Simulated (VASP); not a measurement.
# In3GaN4 (P3m1) in VASP: a series of runs

Runs on In3GaN4. Level: PBEsol. Tasks: single point.

Everything below comes from runs of VASP 6.6.1. Logs are shortened: lines on timing, memory, paths and dates and some standing lists are left out, and cuts for length are marked.

## (1) The cell of the first run

It takes space group P3m1 (No. 156, trigonal). Conventional cell: a = 3.493 Å, b = 3.493 Å, c = 11.355 Å, α = 90.00°, β = 90.00°, γ = 120.00°. In (site symmetry 3m) has 4 N at 2.15 to 2.17 Å within 2.9 Å. In (site symmetry 3m) has 4 N at 2.15 to 2.18 Å within 2.8 Å. Within 2.9 Å of In (site symmetry 3m) lie 4 N at 2.16 to 2.20 Å. Ga (site symmetry 3m) has 4 N at 1.95 to 2.09 Å within 2.6 Å. N (site symmetry 3m) has 1 Ga at 1.95 Å and 3 In at 2.15 Å within 2.6 Å. N (site symmetry 3m) has 4 In at 2.16 to 2.17 Å within 2.9 Å. Within 2.8 Å of N (site symmetry 3m) lie 3 Ga at 2.09 Å and 1 In at 2.20 Å. N (site symmetry 3m) has 4 In at 2.15 to 2.18 Å within 2.9 Å.

## (2) Single point, PBEsol

INCAR

```
  ALGO = Normal
  EDIFF = 1E-6
  ENCUT = 600
  GGA = PS
  GGA_COMPAT = False
  ISIF = 2
  ISMEAR = 0
  LASPH = True
  LCHARG = False
  LREAL = False
  LWAVE = False
  NBANDS = 46
  NELM = 120
  PREC = Accurate
  SIGMA = 0.1
```

KPOINTS

```
k-points
0
Gamma
  6 6 2
```

POSCAR

```
In3GaN4
1.0
    3.4928801625      0.0000000000      0.0000000000
   -1.7464400812      3.0249229531      0.0000000000
    0.0000000000      0.0000000000     11.3548610000
In Ga N
3 1 4
Direct
    0.0000000000      0.0000000000      0.7495550000
    0.3333333300      0.6666666700      0.0084400000
    0.3333333300      0.6666666700      0.4905240000
    0.0000000000      0.0000000000      0.2467410000
    0.0000000000      0.0000000000      0.0747180000
    0.0000000000      0.0000000000      0.5581000000
    0.3333333300      0.6666666700      0.2964120000
    0.3333333300      0.6666666700      0.8163080000
```

Potentials or basis: VASP PAW PBE potentials, release 64 (In_d, Ga_d, N).

Launch:

```sh
> cat potpaw_PBE.64/In_d/POTCAR potpaw_PBE.64/Ga_d/POTCAR potpaw_PBE.64/N/POTCAR > POTCAR
> mpirun -np 1 vasp_std > vasp.out
```

OUTCAR:

```text
EDIFF = 1E-6
   ENCUT = 600
   GGA = PS
   ISIF = 2
   ISMEAR = 0
   LASPH = True
   LREAL = False
   NELM = 120
   PREC = Accurate

 ion  position               nearest neighbor table
   1  0.000  0.000  0.750-   8 2.15   8 2.15   8 2.15   6 2.17   2 3.56   2 3.56   2 3.56   3 3.57
                             3 3.57   3 3.57
   2  0.333  0.667  0.008-   5 2.15   5 2.15   5 2.15   8 2.18   4 3.37   4 3.37   4 3.37   1 3.56
                             1 3.56   1 3.56
   3  0.333  0.667  0.491-   6 2.16   6 2.16   6 2.16   7 2.20   4 3.42   4 3.42   4 3.42   1 3.57
                             1 3.57   1 3.57
   4  0.000  0.000  0.247-   5 1.95   7 2.09   7 2.09   7 2.09   2 3.37   2 3.37   2 3.37   3 3.42
                             3 3.42   3 3.42
   5  0.000  0.000  0.075-   4 1.95   2 2.15   2 2.15   2 2.15
   6  0.000  0.000  0.558-   3 2.16   3 2.16   3 2.16   1 2.17
   7  0.333  0.667  0.296-   4 2.09   4 2.09   4 2.09   3 2.20
   8  0.333  0.667  0.816-   1 2.15   1 2.15   1 2.15   2 2.18

  LATTYP: Found a hexagonal cell.
 ALAT       =     3.4928801625
 C/A-ratio  =     3.2508590251

  Lattice vectors:

 A1 = (   3.4928801625,   0.0000000000,   0.0000000000)
 A2 = (  -1.7464400812,   3.0249229531,   0.0000000000)
 A3 = (   0.0000000000,   0.0000000000,  11.3548610000)

Analysis of symmetry for initial positions (statically):
=====================================================================
 Subroutine PRICEL returns:
 Original cell was already a primitive cell.

 Routine SETGRP: Setting up the symmetry group for a
 hexagonal supercell.

 Subroutine GETGRP returns: Found  6 space group operations
 (whereof  6 operations were pure point group operations)
 out of a pool of 24 trial point group operations.

The static configuration has the point symmetry C_3v.

Analysis of symmetry for dynamics (positions and initial velocities):
=====================================================================
 Subroutine PRICEL returns:
 Original cell was already a primitive cell.

 Routine SETGRP: Setting up the symmetry group for a
 hexagonal supercell.

 Subroutine GETGRP returns: Found  6 space group operations
 (whereof  6 operations were pure point group operations)
 out of a pool of 24 trial point group operations.

The dynamic configuration has the point symmetry C_3v.

 Subroutine INISYM returns: Found  6 space group operations
 (whereof  6 operations are pure point group operations),
 and found     1 'primitive' translations

----------------------------------------------------------------------------------------

                                     Primitive cell

  volume of cell :     119.9720

  direct lattice vectors                    reciprocal lattice vectors
     3.492880163  0.000000000  0.000000000     0.286296682  0.165293466  0.000000000
    -1.746440081  3.024922953  0.000000000     0.000000000  0.330586932  0.000000000
     0.000000000  0.000000000 11.354861000     0.000000000  0.000000000  0.088068009

  length of vectors
     3.492880163  3.492880162 11.354861000     0.330586932  0.330586932  0.088068009

  position of ions in fractional coordinates (direct lattice)
     0.000000000  0.000000000  0.749555000
     0.333333330  0.666666670  0.008440000
     0.333333330  0.666666670  0.490524000
     0.000000000  0.000000000  0.246741000
     0.000000000  0.000000000  0.074718000
     0.000000000  0.000000000  0.558100000
     0.333333330  0.666666670  0.296412000
     0.333333330  0.666666670  0.816308000

  ion indices of the primitive-cell ions
   primitive index   ion index
                 1           1
                 2           2
                 3           3
                 4           4
                 5           5
                 6           6
                 7           7
                 8           8

----------------------------------------------------------------------------------------

 KPOINTS: k-points

Automatic generation of k-mesh.
 Grid dimensions read from file:
 generate k-points for:    6    6    2

 Generating k-lattice:

  Cartesian coordinates                     Fractional coordinates (reciprocal lattice)
     0.047716114  0.027548911  0.000000000     0.166666667  0.000000000  0.000000000
     0.000000000  0.055097822  0.000000000     0.000000000  0.166666667  0.000000000
     0.000000000  0.000000000  0.044034004     0.000000000  0.000000000  0.500000000

  Length of vectors
     0.055097822  0.055097822  0.044034004

  Shift w.r.t. Gamma in fractional coordinates (k-lattice)
     0.000000000  0.000000000  0.000000000

 Subroutine IBZKPT returns following result:
 ===========================================

 Found     14 irreducible k-points:

 Following reciprocal coordinates:
            Coordinates               Weight
  0.000000  0.000000  0.000000      1.000000
  0.166667  0.000000  0.000000      6.000000
  0.333333  0.000000  0.000000      6.000000
[... 54 lines left out ...]
   GGA     = PS    functional components
   LHFCALC =     F    Hartree Fock is set to
   AEXX    =    0.0000 exact exchange contribution
   IVDW    =     0    specifies the selected vdW correction
   LEPSILON=     F    determine dielectric tensor
   LRPA    =     F    only Hartree local field effects (RPA)
 non-spin polarized calculation
 Gauss-broadening in eV      SIGMA  =   0.10
  energy-cutoff  :      600.00
  volume of cell :      119.97
 maximum number of plane-waves:      4026
 NGX is ok and might be reduce to    28
   NGX = 13   NGY = 13   NGZ = 45

 number of electron      72.0000009 magnetization

 Free energy of the ion-electron system (eV)
  ---------------------------------------------------
  ext. energy  EPLUGINS =         0.00000000
  ---------------------------------------------------
  free energy    TOTEN  =       -47.35142510 eV

  energy without entropy =      -47.34916099  energy(sigma->0) =      -47.35029305

 E-fermi :   5.8158     XC(G=0): -10.9625

 val. band max:        5.7974904989   @ k =   0.0000   0.0000   0.0000
 cond. band min:       7.0443681127   @ k =   0.0000   0.0000   0.5000
 fundamental gap:      1.2468776138
 Fermi energy:         5.8158496179

 k-point     1 :       0.0000    0.0000    0.0000
  band No.  band energies     occupation
      1      -9.0312      2.00000
      2      -8.8841      2.00000
      3      -8.7842      2.00000
      4      -8.7549      2.00000
      5      -7.8445      2.00000
      6      -7.8445      2.00000
[... 38 lines left out ...]
     45      14.1341      0.00000
     46      15.2834      0.00000

 k-point     2 :       0.1667    0.0000    0.0000
  band No.  band energies     occupation
      1      -9.0165      2.00000
      2      -8.8813      2.00000
      3      -8.7995      2.00000
      4      -8.7242      2.00000
      5      -7.8211      2.00000
      6      -7.7969      2.00000
[... 38 lines left out ...]
     45      14.3361      0.00000
     46      14.5928      0.00000

 k-point     3 :       0.3333    0.0000    0.0000
  band No.  band energies     occupation
      1      -9.0434      2.00000
      2      -8.9209      2.00000
      3      -8.8786      2.00000
      4      -8.6807      2.00000
      5      -7.7843      2.00000
      6      -7.7806      2.00000
[... 38 lines left out ...]
     45      13.7976      0.00000
     46      14.0482      0.00000

 k-point     4 :       0.5000    0.0000    0.0000
  band No.  band energies     occupation
      1      -9.0714      2.00000
      2      -8.9486      2.00000
      3      -8.9351      2.00000
      4      -8.6720      2.00000
      5      -7.7894      2.00000
      6      -7.7754      2.00000
[... 430 lines left out ...]
     45      13.9630      0.00000
     46      14.1172      0.00000

 k-point    13 :       0.3333    0.1667    0.5000
  band No.  band energies     occupation
      1      -9.0572      2.00000
      2      -8.9362      2.00000
      3      -8.9141      2.00000
      4      -8.6679      2.00000
      5      -7.7908      2.00000
      6      -7.7678      2.00000
[... 38 lines left out ...]
     45      13.3920      0.00000
     46      13.7710      0.00000

 k-point    14 :       0.3333    0.3333    0.5000
  band No.  band energies     occupation
      1      -9.0592      2.00000
      2      -8.9332      2.00000
      3      -8.9259      2.00000
      4      -8.6601      2.00000
      5      -7.7984      2.00000
      6      -7.7522      2.00000
[... 38 lines left out ...]
     45      12.7901      0.00000
     46      13.1203      0.00000

------------------------ aborting loop because EDIFF is reached ----------------------------------------

  FORCE on cell =-STRESS in cart. coord.  units (eV):
  Direction    XX          YY          ZZ          XY          YZ          ZX
  --------------------------------------------------------------------------------------
  -------------------------------------------------------------------------------------
  Total       -3.6355032     -3.6355032     -3.5317902     -0.0000000      0.0000000      0.0000000
  in kB      -48.5506765    -48.5506765    -47.1656310     -0.0000000      0.0000000      0.0000000
  external PRESSURE =     -48.0889946 kB  Pullay stress =       0.0000000 kB

 VOLUME and BASIS-vectors are now :
 -----------------------------------------------------------------------------
  energy-cutoff  :      600.00
  volume of cell :      119.97
      direct lattice vectors                 reciprocal lattice vectors
     3.492880163  0.000000000  0.000000000     0.286296682  0.165293466  0.000000000
    -1.746440081  3.024922953  0.000000000     0.000000000  0.330586932  0.000000000
     0.000000000  0.000000000 11.354861000     0.000000000  0.000000000  0.088068009

 POSITION                                       TOTAL-FORCE (eV/Angst)
 -----------------------------------------------------------------------------------
      0.00000      0.00000      8.51109         0.000000      0.000000      0.001713
     -0.00000      2.01662      0.09584        -0.000000      0.000000      0.049805
     -0.00000      2.01662      5.56983         0.000000     -0.000000     -0.008828
      0.00000      0.00000      2.80171         0.000000      0.000000     -0.075924
      0.00000      0.00000      0.84841         0.000000     -0.000000      0.010089
      0.00000      0.00000      6.33715         0.000000      0.000000     -0.050479
     -0.00000      2.01662      3.36572        -0.000000      0.000000      0.020735
     -0.00000      2.01662      9.26906        -0.000000      0.000000      0.052890
 -----------------------------------------------------------------------------------
    total drift:                                0.000032     -0.000019     -0.000551

  FREE ENERGIE OF THE ION-ELECTRON SYSTEM (eV)
  ---------------------------------------------------
  free  energy   TOTEN  =       -47.3514251023 eV

  energy  without entropy=      -47.3491609922  energy(sigma->0) =      -47.35029305
```

It took 3.8 min on 1 thread of Oxide Virtual Turin-like, shared host; peak memory 0.26 GiB.

Results:

- Free energy: -47.3514 eV
- Pressure: -4.8 GPa
- Largest force: 0.076 eV/Å
- Band gap on the k mesh: zero (filled and empty bands touch)

Forces on the atoms (eV/Å):
```
In   0.000  0.000  0.002
In   0.000  0.000  0.050
In   0.000  0.000 -0.009
Ga   0.000  0.000 -0.076
N    0.000  0.000  0.010
N    0.000  0.000 -0.050
N    0.000  0.000  0.021
N    0.000  0.000  0.053
```

Caveat: the cell stands under tension; semilocal functionals underestimate gaps, and a narrow one can read as zero; the PAW data sets were made with another functional, which shifts forces and pressure a little; spin-orbit coupling is left out, which moves the levels of the heavy elements.

## (3) Single point, PBEsol

This run uses another cell than the first one, of 14.45 Å³/atom.

INCAR

```
PREC = Accurate ; ENCUT = 600
EDIFF = 1E-6 ; ISMEAR = 0
SIGMA = 0.1 ; LREAL = F
LASPH = T ; NELM = 120
ALGO = Normal ; ISIF = 2
LWAVE = F ; LCHARG = F
GGA = PS ; NBANDS = 46
GGA_COMPAT = F
```

KPOINTS

```
Automatic mesh
0
Gamma
  12 12 4
```

POSCAR

```
In3GaN4
1.0
    3.4467482817      0.0000000000      0.0000000000
   -1.7233741408      2.9849715725      0.0000000000
    0.0000000000      0.0000000000     11.2348427806
In Ga N
3 1 4
Direct
    0.0000000000      0.0000000000      0.7493402665
    0.3333333333      0.6666666667      0.0086534686
    0.3333333333      0.6666666667      0.4898268557
    0.0000000000      0.0000000000      0.2468750346
    0.0000000000      0.0000000000      0.0750961804
    0.0000000000      0.0000000000      0.5578137749
    0.3333333333      0.6666666667      0.2960974995
    0.3333333333      0.6666666667      0.8170949198
```

Potentials or basis: VASP PAW PBE potentials, release 64 (In_d, Ga_d, N).

Launch:

```sh
> cat potpaw_PBE.64/In_d/POTCAR potpaw_PBE.64/Ga_d/POTCAR potpaw_PBE.64/N/POTCAR > POTCAR
> mpirun -np 1 vasp_std > vasp.out
```

It took 14 min on 1 thread of Oxide Virtual Turin-like, shared host; peak memory 0.48 GiB.

It converged, with:

```
Free energy            : -47.4281 eV
Pressure               : 0.1 GPa
Largest force          : 0.032 eV/Å
Band gap on the k mesh : zero (filled and empty bands touch)
```

Forces on the atoms (eV/Å):
```
In   0.000  0.000  0.000
In   0.000  0.000 -0.002
In   0.000  0.000  0.004
Ga   0.000  0.000 -0.028
N    0.000  0.000  0.032
N    0.000  0.000  0.000
N    0.000  0.000 -0.006
N    0.000  0.000  0.000
```

Levels at points of the mesh, in eV from the Fermi level:
```tsv
k point	band 34	band 35	band 36	band 37	band 38	band 39
(0.00, 0.00, 0.00)	-0.29	-0.13	-0.07	-0.07	2.21	2.57
(0.50, 0.00, 0.00)	-1.71	-1.69	-0.97	3.11	3.36	3.86
(0.00, 0.00, 0.50)	-0.31	-0.14	-0.14	1.23	1.36	2.61
(0.50, 0.00, 0.50)	-1.52	-1.31	-1.16	2.97	3.24	3.95
```

Caveat: semilocal functionals underestimate gaps, and a narrow one can read as zero; the PAW data sets were made with another functional, which shifts forces and pressure a little; spin-orbit coupling is left out, which moves the levels of the heavy elements.

## (4) Single point, PBEsol, collinear spin, ferromagnetic start

INCAR

```
SYSTEM = In3GaN4
PREC     = Accurate       ! precision mode
ENCUT    = 600            ! plane-wave cutoff, eV
EDIFF    = 1E-6           ! SCF threshold, eV
ISMEAR   = 0              ! smearing method
SIGMA    = 0.1            ! smearing width, eV
LREAL    = .FALSE.        ! projectors in reciprocal space
LASPH    = .TRUE.         ! aspherical terms in the spheres
NELM     = 200            ! most SCF steps
ALGO     = Normal         ! electronic algorithm
ISIF     = 2              ! what is computed and relaxed
LWAVE    = .FALSE.        ! write WAVECAR
LCHARG   = .TRUE.         ! write CHGCAR
ISPIN    = 2              ! spin polarisation
MAGMOM   = 0 0 0 0 1 1 1 1 ! initial moments
LORBIT   = 11             ! projections on sites
GGA      = PS             ! functional
LELF     = .TRUE.         ! ELF
LVHAR    = .TRUE.       
NBANDS   = 50             ! bands
GGA_COMPAT= .FALSE.
```

KPOINTS

```
regular mesh
0
G
  6 6 2
  0 0 0
```

POSCAR

```
In3GaN4
1.0
    3.4928801625      0.0000000000      0.0000000000
   -1.7464400812      3.0249229531      0.0000000000
    0.0000000000      0.0000000000     11.3548610000
In Ga N
3 1 4
Direct
    0.0000000000      0.0000000000      0.7495550000
    0.3333333300      0.6666666700      0.0084400000
    0.3333333300      0.6666666700      0.4905240000
    0.0000000000      0.0000000000      0.2467410000
    0.0000000000      0.0000000000      0.0747180000
    0.0000000000      0.0000000000      0.5581000000
    0.3333333300      0.6666666700      0.2964120000
    0.3333333300      0.6666666700      0.8163080000
```

Launch:

```sh
> cat potpaw_PBE.64/In_d/POTCAR potpaw_PBE.64/Ga_d/POTCAR potpaw_PBE.64/N/POTCAR > POTCAR
> mpirun -np 1 vasp_std > vasp.out
```

Run time: 5.4 min. Hardware: 1 thread of Oxide Virtual Turin-like, shared host; peak memory 0.37 GiB.

Results (log left out):

* Free energy: -47.3514 eV
* Pressure: -4.8 GPa
* Largest force: 0.076 eV/Å
* Band gap on the k mesh: zero (filled and empty bands touch)
* Net moment: 0.00 μB per cell
* Valence electrons inside the program's atomic spheres: In 11.54; Ga 11.61; N 3.65, 3.62, 3.57 (each value once)

Forces on the atoms (eV/Å):
```
In   0.000  0.000  0.002
In   0.000  0.000  0.050
In   0.000  0.000 -0.009
Ga   0.000  0.000 -0.076
N    0.000  0.000  0.010
N    0.000  0.000 -0.051
N    0.000  0.000  0.021
N    0.000  0.000  0.053
```

Stress tensor (GPa, compression positive):
```
-4.85  0.00  0.00
 0.00 -4.85  0.00
 0.00  0.00 -4.71
```

Levels at points of the mesh, in eV from the Fermi level:
Spin up:
```tsv
k point	band 33	band 34	band 35	band 36	band 37	band 38	band 39	band 40
(0.00, 0.00, 0.00)	-0.40	-0.21	-0.18	-0.02	-0.02	2.15	2.51	2.87
(0.50, 0.00, 0.00)	-1.75	-1.56	-1.52	-0.87	3.11	3.36	3.78	4.39
(0.00, 0.00, 0.50)	-0.23	-0.23	-0.09	-0.09	1.23	1.32	2.53	3.01
(0.50, 0.00, 0.50)	-1.61	-1.35	-1.17	-1.06	2.97	3.21	3.93	4.37
```
Spin down:
```tsv
k point	band 34	band 35	band 36	band 37	band 38	band 39
(0.00, 0.00, 0.00)	-0.21	-0.18	-0.02	-0.02	2.15	2.51
(0.50, 0.00, 0.00)	-1.56	-1.52	-0.87	3.11	3.36	3.78
(0.00, 0.00, 0.50)	-0.23	-0.09	-0.09	1.23	1.32	2.53
(0.50, 0.00, 0.50)	-1.35	-1.17	-1.06	2.97	3.21	3.93
```

Caveat: the cell stands under tension; semilocal functionals underestimate gaps, and a narrow one can read as zero; the PAW data sets were made with another functional, which shifts forces and pressure a little; spin-orbit coupling is left out, which moves the levels of the heavy elements.

## (5) Summary

```tsv
spin	cell	k mesh	gap on the mesh (eV)	pressure (GPa)	largest force (eV/Å)
off	a = 3.493, b = 3.493, c = 11.355 Å, angles 90.0, 90.0, 120.0°, 8 atoms, atomic positions A	6 × 6 × 2	none	-4.8	0.08
off	a = 3.447, b = 3.447, c = 11.235 Å, angles 90.0, 90.0, 120.0°, 8 atoms, atomic positions B	12 × 12 × 4	none	0.1	0.03
collinear, ferromagnetic start	a = 3.493, b = 3.493, c = 11.355 Å, angles 90.0, 90.0, 120.0°, 8 atoms, atomic positions A	6 × 6 × 2	none	-4.8	0.08
```

Alike in all rows: task single point; level PBEsol; potentials or basis VASP PAW PBE potentials, release 64 (In_d, Ga_d, N); cutoff (eV) 600; smearing gaussian 0.1 eV.

Caveats: semilocal functionals underestimate gaps, and a narrow one can read as zero; the PAW data sets were made with another functional, which shifts forces and pressure a little; spin-orbit coupling is left out, which moves the levels of the heavy elements; the cell stands under tension (at least some runs).

Absolute energies hang on the potentials; compare differences alone.

The gap in the log of VASP goes by the Fermi energy; the results here count the filled bands.